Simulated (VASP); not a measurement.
Here is a VASP 6.6.1 calculation.

Contents of INCAR:

```
PREC     = Accurate       # precision mode
ENCUT    = 520            # plane-wave cutoff, eV
EDIFF    = 1E-6           # SCF threshold, eV
ISMEAR   = -1             # smearing method
SIGMA    = 0.01           # smearing width, eV
LREAL    = Auto         
LASPH    = True           # aspherical terms in the spheres
NELM     = 60             # most SCF steps
ALGO     = Normal         # electronic algorithm
ISIF     = 2              # what is computed and relaxed
LWAVE    = False          # write WAVECAR
LCHARG   = False          # write CHGCAR
GGA      = PE             # functional
NELECT   = 720.0        
NBANDS   = 412            # bands
```

KPOINTS

```
Automatic mesh
0
Gamma
  1 1 1
```

File POSCAR:

```
La36HO54
1.0
   11.8217180600     -0.0000000900      0.0000000000
   -5.9108589500     10.2379082000      0.0000000000
    0.0000000000      0.0000000000     12.3757188400
La O H
36 54 1
Direct
    0.2231552517      0.1123291006      0.3754012240
    0.1129259897      0.2225610902      0.1242895883
    0.2242344487      0.1112563229      0.8764765215
    0.1133824490      0.2220990817      0.6249146494
    0.2203933469      0.4460037080      0.3752286279
    0.1112972366      0.5582918794      0.1238330492
    0.2194807020      0.4442641925      0.8805451337
    0.1107502127      0.5580295211      0.6239776533
    0.2223963326      0.7782888716      0.3764437493
    0.1109605487      0.8885983184      0.1220686264
    0.2280080434      0.7803258111      0.8747358549
    0.1148139315      0.8897040130      0.6241092820
    0.5571952566      0.1130788661      0.3764573242
    0.4468855283      0.2245202824      0.1220771108
    0.5551644927      0.1074852429      0.8747269666
    0.4457808237      0.2206757470      0.6241008785
    0.5541670805      0.4414999589      0.3740072039
    0.4449498246      0.5567617846      0.1242935477
    0.5551804150      0.4440082838      0.8759853177
    0.4268551086      0.5401106291      0.6273663858
    0.5547918648      0.7807200352      0.3733055073
    0.4456860035      0.8898060875      0.1226315028
    0.5598746744      0.7755850019      0.8760733934
    0.4487734554      0.8867072124      0.6202248208
    0.8894798784      0.1150975431      0.3752304864
    0.7771803518      0.2241758790      0.1238314331
    0.8912258165      0.1160092528      0.8805423863
    0.7774718244      0.2247507035      0.6239836328
    0.8896387011      0.4458387388      0.3762890108
    0.7785208851      0.5569670052      0.1238475938
    0.8895817992      0.4459123867      0.8785724806
    0.7806728256      0.5548166636      0.6276672168
    0.8939840327      0.7813282679      0.3740059111
    0.7787329496      0.8905543879      0.1242839321
    0.8914725662      0.7802986630      0.8759912972
    0.7953710742      0.9086149133      0.6273835969
    0.2241481567      0.1113344638      0.1752694149
    0.1126021702      0.2228892822      0.3213187090
   -0.0003234997     -0.0026680255      0.0010775132
    0.2239753568      0.1115052018      0.6788390322
    0.1135007316      0.2219839215      0.8269046132
    0.0017844015      0.0061733314      0.5042809295
    0.2226738543      0.4459721587      0.1756837747
    0.1107523405      0.5573086707      0.3204339119
    0.0005025665      0.3349862035     -0.0018474078
    0.2142234317      0.4412815520      0.6822062709
    0.1118430278      0.5587309339      0.8256143447
   -0.0004647159      0.3359320999      0.4962231349
    0.2236408006      0.7797881036      0.1773484860
    0.1121369724      0.8909557335      0.3230756170
   -0.0012240930      0.6691783972      0.0025024001
    0.2272196419      0.7804157709      0.6766875612
    0.1128089782      0.8885447918      0.8224312568
    0.0028309233      0.6677688319      0.5010797417
    0.5556880143      0.1118385736      0.1773683637
    0.4445245288      0.2233432841      0.3230912929
    0.3384294904     -0.0029195387     -0.0048697777
    0.5550783572      0.1082678247      0.6766662291
    0.4469417910      0.2226748859      0.8224104904
    0.3343060741      0.0011568799      0.5003953370
    0.5561781958      0.4456138853      0.1785888988
    0.4458563965      0.5571238703      0.3255002034
    0.3381736310      0.3358103006      0.0010561003
    0.5558866370      0.4456325414      0.6754460980
    0.4410780977      0.5543341402      0.8214353551
    0.3292768517      0.3336765639      0.5042981406
    0.5565217324      0.7789717288      0.1799296694
    0.4456053514      0.8898623490      0.3252884178
    0.3393050208      0.6712192468      0.0001588595
    0.5672931007      0.7681902296      0.6530600852
    0.4516003713      0.8838937470      0.8152022626
    0.3243299909      0.6606389603      0.5005445001
    0.8895237046      0.1128253016      0.1756880572
    0.7781678667      0.2247316566      0.3204352855
    0.6642762890     -0.0037801609      0.0001807572
    0.8941912058      0.1212497764      0.6822048165
    0.7767631413      0.2236503810      0.8256069916
    0.6748230602      0.0111161439      0.5004986038
    0.8888877044      0.4465963154      0.1768834626
    0.7771945122      0.5582935457      0.3255348681
    0.6662918598      0.3366944685      0.0025086220
    0.8895420113      0.4459441314      0.6795680403
    0.7783087649      0.5571758370      0.8235374552
    0.6677251908      0.3326604413      0.5010609953
    0.8898697229      0.7793100821      0.1785724149
    0.7783687483      0.8896344734      0.3254790329
    0.6650977689      0.6703567688     -0.0016140477
    0.8898546264      0.7795993014      0.6754674301
    0.7811428800      0.8944014628      0.8214560408
    0.6715604924      0.6639532146      0.4951031192
    0.6385247960      0.6969594685      0.5532146527
```

Potentials or basis: VASP PAW PBE potentials, release 64 (La, O, H).

Run with:

```bash
$ cat potpaw_PBE.64/La/POTCAR potpaw_PBE.64/O/POTCAR potpaw_PBE.64/H/POTCAR > POTCAR
$ mpirun -np 1 vasp_gam > vasp.out
```

(1) Estimate the largest force.

Results:

(1) 0.118 eV/Å.

Caveat: the k points lie up to 0.61 Å⁻¹ apart; the cell carries a net charge on a neutralising background, which shifts energy and pressure.

Timing: the PBE single point behind this (91 atoms in its input) needed 59 min of wall time on one MPI rank of virtual AMD Turin. The host was shared with other jobs, which can slow a run.
